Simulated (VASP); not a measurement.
# RuSe: single point with r2SCAN+U

Crystal: RuSe.

```
Ru Se
1.0
     0.00000    2.67762    2.67762
     2.67762    0.00000    2.67762
     2.67762    2.67762    0.00000
Ru Se
1 1
Direct
  0.50000 0.50000 0.50000
  0.00000 0.00000 0.00000
```

* Program: VASP 6.6.1
* Task: single point
* Functional: r2SCAN
* Potentials or basis: VASP PAW PBE potentials, release 64 (Ru_pv, Se)
* Cutoff: 550 eV
* k mesh: 6 × 6 × 6
* Occupations: gaussian, width 0.05 eV
* Spin: collinear spin
* Starting moments: [1.91, -0.1] μB
* Hubbard terms: Ru d U = 2.0 eV
* Dipole correction: no
* Further INCAR settings: ALGO = Normal; EDIFF = 1e-06; NBANDS = 21

* Pressure: -4.4 GPa
* Net moment: 2.44 μB per cell
* Site moments: Ru +2.28; Se +0.05 μB
* Valence electrons inside the program's atomic spheres: Ru 12.34; Se 3.89

Levels at points of the mesh, in eV from the Fermi level:
Spin up:
```csv
k point,band 9,band 10,band 11,band 12,band 13,band 14
"(0.00, 0.00, 0.00)",-3.58,-1.67,-1.67,-1.67,2.73,8.01
"(0.50, 0.00, 0.00)",-2.89,-2.12,2.21,2.21,3.62,6.71
"(0.50, 0.50, 0.00)",-3.15,-2.63,-2.63,-1.65,1.95,7.85
```
Spin down:
```csv
k point,band 6,band 7,band 8,band 9,band 10,band 11,band 12,band 13
"(0.00, 0.00, 0.00)",-1.56,-1.56,-1.34,-1.34,-1.34,-0.50,-0.49,3.40
"(0.50, 0.00, 0.00)",-4.29,-4.29,-0.07,-0.07,0.38,3.85,4.27,4.27
"(0.50, 0.50, 0.00)",-3.15,-3.15,-2.43,0.11,0.23,0.23,1.60,2.97
```

Eigenvalues of the final occupation matrices:
| site | spin | trace | eigenvalues |
| --- | --- | --- | --- |
| site 1 d | 1 | 4.12 | 0.75 0.75 0.88 0.88 0.88 |
| site 1 d | 2 | 1.90 | 0.25 0.25 0.47 0.47 0.47 |

It took 4.4 min on 1 thread of Intel Xeon 8481C, with other jobs on the host, peak memory 0.21 GiB.

Caveat: the cell stands under tension; the PAW data sets were made with another functional, which shifts forces and pressure a little.
